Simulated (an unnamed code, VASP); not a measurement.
Two plane-wave programs on MgZn4O

```
Mg Zn O
1.0
     4.18800    0.00000    0.00000
     0.00000    4.63302    2.68293
     0.00000   -4.63302    2.68293
Mg Zn O
1 4 1
Cartesian
  0.0000 0.0000 4.7598
  2.0940 -1.8652 3.7425
  2.0940 1.8652 3.7425
  0.0000 1.6590 2.2238
  0.0000 -1.6590 2.2238
  0.0000 0.0000 1.2804
```

Alike in both runs: functional PBE; k mesh 4 × 4 × 4; occupations gaussian, width 0.2 eV; no spin polarisation.

The unnamed code relaxed the structure, and its values are those at the end. VASP's run is a single point on that final structure, the one shown.

|  | VASP | unnamed code |
| --- | --- | --- |
| version | VASP 6.6.1 | unnamed code |
| potentials or method | VASP PAW PBE potentials, release 64 (Mg_sv, Zn, O) | scalar-relativistic, plane waves, PAW |
| plane-wave cutoff (eV) | 840 | 420 |
| valence electrons in the cell | 64 | 64 |

VASP gave:

| Quantity | Value |
| --- | --- |
| gap on the k mesh at the Fermi level (eV) | none |
| pressure (GPa) | 0.1 |
| rms of the force components (eV/Å) | 0.028 |

Task: What did the unnamed code give for the same quantities?

Result: gap on the k mesh at the Fermi level (eV): none; pressure (GPa): -0.2; rms of the force components (eV/Å): 0.007.

A gap of «none» marks a metal or a gap that the smearing closes. With one functional, cell and mesh, what is left measures potentials, basis and numerics.

The k mesh is coarse, so the values compare programs but aren't converged.

Cost of the runs:

- unnamed code: 253 s of wall time on 1 thread of an Intel Xeon at 2.5 GHz (Skylake/Cascade Lake), started by `dft run input.yaml --threads 1 --pin off --max-ram 2560MiB --backend cpu --events-out ev --progress --plain --runs-dir out`.

Each run was timed once on a host shared with other jobs, which can slow it. The unnamed code's time covers its whole relaxation, of 12 steps. The unnamed code was a development build.
